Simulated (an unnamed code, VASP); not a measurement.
## Two plane-wave programs on Be7S

```
Be S
1.0
     4.70000    0.00000    0.00000
    -2.35000    4.07032    0.00000
     0.00000    0.00000    3.68000
Be S
7 1
Direct
  0.50000 0.00000 0.00000
  0.66660 0.83330 0.50000
  0.50000 0.50000 0.00000
  0.16670 0.83330 0.50000
  0.00000 0.50000 0.00000
  0.16670 0.33340 0.50000
  0.66667 0.33333 0.50000
  0.00000 0.00000 0.00000
```

Alike in both runs: task relaxation of cell and atoms; functional PBE; k mesh 4 × 4 × 4; occupations gaussian, width 0.2 eV; no spin polarisation.

|  | VASP | unnamed code |
| --- | --- | --- |
| version | VASP 6.6.1 | unnamed code |
| potentials or method | VASP PAW PBE potentials, release 64 (Be, S) | scalar-relativistic, plane waves, PAW |
| plane-wave cutoff (eV) | 600 | 420 |
| valence electrons in the cell | 20 | 20 |

```tsv
	VASP	unnamed code	unnamed code less VASP
gap on the k mesh at the Fermi level, each at its own relaxed structure (eV)	none	none	-
relaxed volume (Å³/atom)	9.25	9.27	+0.025
relaxed length of the cell vector where the two differ most in proportion (Å)	4.742	4.748	+0.0060
```

A gap of «none» marks a metal or a gap that the smearing closes.

The k mesh is coarse, so the values compare programs but aren't converged.

How long it took:

- unnamed code: 7.8 s of wall time on 1 thread of an AMD EPYC 7R43 (Zen 3), started by `dft run input.yaml --threads 1 --pin off --max-ram 2560MiB --backend cpu --events-out ev --progress --plain --runs-dir out`.

Each run was timed once on a host shared with other jobs, which can slow it. The unnamed code's time covers its whole relaxation, of 5 steps. The unnamed code was a development build.
